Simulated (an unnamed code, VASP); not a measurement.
**SbPt in VASP and in the unnamed code**

```
CELL_PARAMETERS angstrom
0.00000 2.77292 2.77292
2.77292 0.00000 2.77292
2.77292 2.77292 0.00000
ATOMIC_POSITIONS crystal
Pt 0.00000 0.00000 0.00000
Sb 0.50000 0.50000 0.50000
```

Alike in both runs: functional PBE; k mesh 6 × 6 × 6; occupations methfessel-paxton of order 1, width 0.0709 eV; no spin polarisation.

The unnamed code relaxed the structure, and its values are those at the end. VASP's run is a single point on that final structure, the one shown.

```csv
,VASP,unnamed code
version,VASP 6.6.1,unnamed code
potentials or method,"VASP PAW PBE potentials, release 64 (Pt, Sb), cutoff 500 eV",PAW plane waves
valence electrons in the cell,15,33
```

The unnamed code gave:

```
gap on the k mesh at the Fermi level (eV) : none
pressure (GPa)                            : 0.0
```

Question: What did VASP give for the same quantities?

Answer: gap on the k mesh at the Fermi level (eV): none; pressure (GPa): -0.3.

A gap of «none» marks a metal or a gap that the smearing closes. VASP's potentials hold 15 valence electrons a cell and the unnamed code's 33, so a difference there can come from the potentials and not from the codes.

Spin-orbit coupling is off throughout.

How long it took:

- unnamed code: 5.4 s of wall time on 1 thread of an Arm Neoverse V2, started by `dft run input.yaml --threads 1 --pin off --max-ram 2560MiB --backend cpu --events-out ev --progress --plain --runs-dir out`.

Each time is that of a single run on a shared host, so it is rough. The unnamed code's time covers its whole relaxation, of 6 steps. The unnamed code was a development build.
